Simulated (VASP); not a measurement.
# CdO3 (Pm-3m) in VASP: single point with PBE

Aim: the single point of CdO3 with PBE.

All numbers are computed with VASP 6.6.1; they aren't measurements. Logs are shortened: lines on timing, memory, paths and dates and some standing lists are left out, and cuts for length are marked.

## Step 1: The cell of the first run

It takes space group Pm-3m (No. 221, cubic). Conventional cell: a = 4.176 Å, b = 4.176 Å, c = 4.176 Å, α = 90.00°, β = 90.00°, γ = 90.00°. Cd (site symmetry m-3m) has 6 O at 2.09 Å within 2.8 Å. Within 2.8 Å of O (site symmetry 4/mmm) lie 2 Cd at 2.09 Å.

## Step 2: Single point, PBE

The input, INCAR:

```
PREC = Accurate ; ENCUT = 700
EDIFF = 1E-6 ; ISMEAR = 0
SIGMA = 0.1 ; LREAL = F
LASPH = T ; NELM = 120
ALGO = Normal ; ISIF = 2
LWAVE = F ; LCHARG = F
GGA = PE ; NBANDS = 27
GGA_COMPAT = F
```

The input, KPOINTS:

```
Automatic mesh
0
Gamma
  12 12 12
```

The input, POSCAR:

```
CdO3
1.0
    4.1763430496      0.0000000000      0.0000000000
    0.0000000000      4.1763430496      0.0000000000
    0.0000000000      0.0000000000      4.1763430496
Cd O
1 3
Direct
    0.0000000000      0.0000000000      0.0000000000
    0.5000000000      0.0000000000      0.0000000000
    0.0000000000      0.5000000000      0.0000000000
    0.0000000000      0.0000000000      0.5000000000
```

Potentials or basis: VASP PAW PBE potentials, release 64 (Cd_sv_GW, O).

The run is started by

```sh
$ cat potpaw_PBE.64/Cd_sv_GW/POTCAR potpaw_PBE.64/O/POTCAR > POTCAR
$ mpirun -np 1 vasp_std > vasp.out
```

OUTCAR:

```text
PREC = Accurate
   ENCUT = 700
   EDIFF = 1E-6
   ISMEAR = 0
   LREAL = F
   LASPH = T
   NELM = 120
   ISIF = 2
   GGA = PE

 ion  position               nearest neighbor table
   1  0.000  0.000  0.000-   2 2.09   3 2.09   4 2.09   4 2.09   3 2.09   2 2.09
   2  0.500  0.000  0.000-   1 2.09   1 2.09
   3  0.000  0.500  0.000-   1 2.09   1 2.09
   4  0.000  0.000  0.500-   1 2.09   1 2.09

  LATTYP: Found a simple cubic cell.
 ALAT       =     4.1763430496

  Lattice vectors:

 A1 = (   4.1763430496,   0.0000000000,   0.0000000000)
 A2 = (   0.0000000000,   4.1763430496,   0.0000000000)
 A3 = (   0.0000000000,   0.0000000000,   4.1763430496)

Analysis of symmetry for initial positions (statically):
=====================================================================
 Subroutine PRICEL returns:
 Original cell was already a primitive cell.

 Routine SETGRP: Setting up the symmetry group for a
 simple cubic supercell.

 Subroutine GETGRP returns: Found 48 space group operations
 (whereof 48 operations were pure point group operations)
 out of a pool of 48 trial point group operations.

The static configuration has the point symmetry O_h .

Analysis of symmetry for dynamics (positions and initial velocities):
=====================================================================
 Subroutine PRICEL returns:
 Original cell was already a primitive cell.

 Routine SETGRP: Setting up the symmetry group for a
 simple cubic supercell.

 Subroutine GETGRP returns: Found 48 space group operations
 (whereof 48 operations were pure point group operations)
 out of a pool of 48 trial point group operations.

The dynamic configuration has the point symmetry O_h .

 Subroutine INISYM returns: Found 48 space group operations
 (whereof 48 operations are pure point group operations),
 and found     1 'primitive' translations

----------------------------------------------------------------------------------------

                                     Primitive cell

[... 78 lines left out ...]
   total plane-waves  NPLWV =  46656
   dimension x,y,z NGX =    36 NGY =   36 NGZ =   36
   dimension x,y,z NGXF=    72 NGYF=   72 NGZF=   72
   ions per type =               1   3
   NGX,Y,Z   is equivalent  to a cutoff of  14.33, 14.33, 14.33 a.u.
   NGXF,Y,Z  is equivalent  to a cutoff of  28.66, 28.66, 28.66 a.u.
 SYSTEM =  unknown system
   PREC   = accura    normal or accurate (medium, high low for compatibility)
   ISTART =      0    job   : 0-new  1-cont  2-samecut
   ICHARG =      2    charge: 1-file 2-atom 10-const
   ISPIN  =      1    spin polarized calculation?
   LNONCOLLINEAR =      F non collinear calculations
   LSORBIT =      F    spin-orbit coupling
   LASPH  =      T    aspherical Exc in radial PAW
   ENCUT  =  700.0 eV  51.45 Ry    7.17 a.u.   9.01  9.01  9.01*2*pi/ulx,y,z
   NELM   =    120;   NELMIN=  2; NELMDL= -5     # of ELM steps
   EDIFF  = 0.1E-05   stopping-criterion for ELM
   LREAL  =      F    real-space projection
[... 7 lines left out ...]
   TEBEG  =    0.0;   TEEND  =   0.0 temperature during run
   PSTRESS=    0.0 pullay stress
   NELECT =      38.0000    total number of electrons
   NUPDOWN=      -1.0000    fix difference up-down
   EMIN   =  10.00;   EMAX   =-10.00  energy-range for DOS
   EFERMI =   0.00;   METHOD = LEGACY
   ISMEAR =     0;   SIGMA  =   0.10  broadening in eV -4-tet -1-fermi 0-gaus
   EFERMI_NEDOS =   21; number of points for ismear=-14 and -15
   IALGO  =     38    algorithm
   IMIX   =      4    mixing-type and parameters
     AMIX     =   0.40;   BMIX     =  1.00
     AMIX_MAG =   1.60;   BMIX_MAG =  1.00
  volume/ion in A,a.u.               =      18.21       122.89
  Fermi-wavevector in a.u.,A,eV,Ry     =   1.317872  2.490417 23.630413  1.736786
  Thomas-Fermi vector in A             =   2.447882
   LORBIT       =      0    0 simple, 1 ext, 2 COOP (PROOUT), +10 PAW based schemes
   GGA     = PE    functional components
   LHFCALC =     F    Hartree Fock is set to
   AEXX    =    0.0000 exact exchange contribution
   IVDW    =     0    specifies the selected vdW correction
   LEPSILON=     F    determine dielectric tensor
   LRPA    =     F    only Hartree local field effects (RPA)
 non-spin polarized calculation
 Gauss-broadening in eV      SIGMA  =   0.10
  energy-cutoff  :      700.00
  volume of cell :       72.84
 maximum number of plane-waves:      3112
   NGX = 19   NGY = 19   NGZ = 19

 number of electron      38.0000014 magnetization

 Free energy of the ion-electron system (eV)
  ---------------------------------------------------
  ext. energy  EPLUGINS =         0.00000000
  ---------------------------------------------------
  free energy    TOTEN  =       -11.72586255 eV

  energy without entropy =      -11.67798449  energy(sigma->0) =      -11.70192352

 E-fermi :  -2.1126     XC(G=0):  -8.3109

 val. band max:       -2.1137440683   @ k =   0.5000   0.3333   0.1667
 cond. band min:      -2.1108697872   @ k =   0.5000   0.1667   0.0833
 fundamental gap:      0.0028742811
 Fermi energy:        -2.1125547694

 k-point     1 :       0.0000    0.0000    0.0000
  band No.  band energies     occupation
      1    -102.8846      2.00000
      2     -63.9149      2.00000
      3     -63.9149      2.00000
      4     -63.9149      2.00000
      5     -18.8675      2.00000
      6     -18.1956      2.00000
[... 709 lines left out ...]
     26      12.3710      0.00000
     27      13.0205      0.00000

 [... further k-points ...]

------------------------ aborting loop because EDIFF is reached ----------------------------------------

  FORCE on cell =-STRESS in cart. coord.  units (eV):
  Direction    XX          YY          ZZ          XY          YZ          ZX
  --------------------------------------------------------------------------------------
  -------------------------------------------------------------------------------------
  Total       -0.0430735     -0.0430735     -0.0430735     -0.0000000     -0.0000000     -0.0000000
  in kB       -0.9473981     -0.9473981     -0.9473981     -0.0000000     -0.0000000     -0.0000000
  external PRESSURE =      -0.9473981 kB  Pullay stress =       0.0000000 kB

 VOLUME and BASIS-vectors are now :
 -----------------------------------------------------------------------------
  energy-cutoff  :      700.00
  volume of cell :       72.84
      direct lattice vectors                 reciprocal lattice vectors
     4.176343050  0.000000000  0.000000000     0.239443932  0.000000000  0.000000000
     0.000000000  4.176343050  0.000000000     0.000000000  0.239443932  0.000000000
     0.000000000  0.000000000  4.176343050     0.000000000  0.000000000  0.239443932

 POSITION                                       TOTAL-FORCE (eV/Angst)
 -----------------------------------------------------------------------------------
      0.00000      0.00000      0.00000         0.000000      0.000000      0.000000
      2.08817      0.00000      0.00000         0.000000      0.000000      0.000000
      0.00000      2.08817      0.00000         0.000000      0.000000      0.000000
      0.00000      0.00000      2.08817         0.000000      0.000000      0.000000
 -----------------------------------------------------------------------------------
    total drift:                               -0.000000     -0.000000     -0.000000

  FREE ENERGIE OF THE ION-ELECTRON SYSTEM (eV)
  ---------------------------------------------------
  free  energy   TOTEN  =       -11.7258625505 eV

  energy  without entropy=      -11.6779844901  energy(sigma->0) =      -11.70192352
```

OSZICAR:

```text
N       E                     dE             d eps       ncg     rms          rms(c)
DAV:   1     0.702193991594E+03    0.70219E+03   -0.23837E+04  4616   0.200E+03
DAV:   2     0.697329015513E+02   -0.63246E+03   -0.59127E+03  4565   0.626E+02
DAV:   3    -0.105441181861E+02   -0.80277E+02   -0.78565E+02  6791   0.251E+02
DAV:   4    -0.145104932519E+02   -0.39664E+01   -0.38819E+01  6014   0.587E+01
DAV:   5    -0.146336136737E+02   -0.12312E+00   -0.12293E+00  6785   0.106E+01    0.272E+01
DAV:   6    -0.132467819562E+02    0.13868E+01   -0.49654E+01  7858   0.135E+02    0.294E+01
DAV:   7    -0.118670491251E+02    0.13797E+01   -0.37840E+00  6767   0.447E+01    0.189E+01
DAV:   8    -0.120042179563E+02   -0.13717E+00   -0.33300E+00  7013   0.417E+01    0.462E+00
DAV:   9    -0.117237518935E+02    0.28047E+00   -0.10021E+00  7327   0.232E+01    0.114E+00
DAV:  10    -0.117256929292E+02   -0.19410E-02   -0.51648E-02  6368   0.227E+00    0.802E-01
DAV:  11    -0.117259381717E+02   -0.24524E-03   -0.75079E-04  7185   0.235E-01    0.139E-01
DAV:  12    -0.117258602122E+02    0.77959E-04   -0.22301E-04  7190   0.316E-01    0.562E-02
DAV:  13    -0.117258615734E+02   -0.13612E-05   -0.19636E-05  7099   0.524E-02    0.419E-02
DAV:  14    -0.117258626167E+02   -0.10433E-05   -0.11114E-06  4400   0.178E-02    0.207E-03
DAV:  15    -0.117258625505E+02    0.66161E-07   -0.27760E-07  3060   0.123E-02
   1 F= -.11725863E+02 E0= -.11701924E+02  d E =-.478781E-01
```

stdout:

```text
POSCAR found type information on POSCAR CdO
 POSCAR found :  2 types and       4 ions
 scaLAPACK will be used
 LDA part: xc-table for (Slater+PW92), standard interpolation
 POSCAR, INCAR and KPOINTS ok, starting setup
 FFT: planning ... GRIDC
 FFT: planning ... GRID_SOFT
 FFT: planning ... GRID
 WAVECAR not read
 entering main loop
```

Wall time 5.6 min (1 thread of AMD EPYC 7R43 (Zen 3), shared host); peak memory 0.37 GiB.

Results:

| Property | Result |
| --- | --- |
| Free energy | -11.7259 eV |
| Pressure | -0.1 GPa |
| Band gap on the k mesh | zero (bands 19 and 20 overlap by 0.66 eV) |

Caveat: semilocal functionals underestimate gaps, and a narrow one can read as zero.
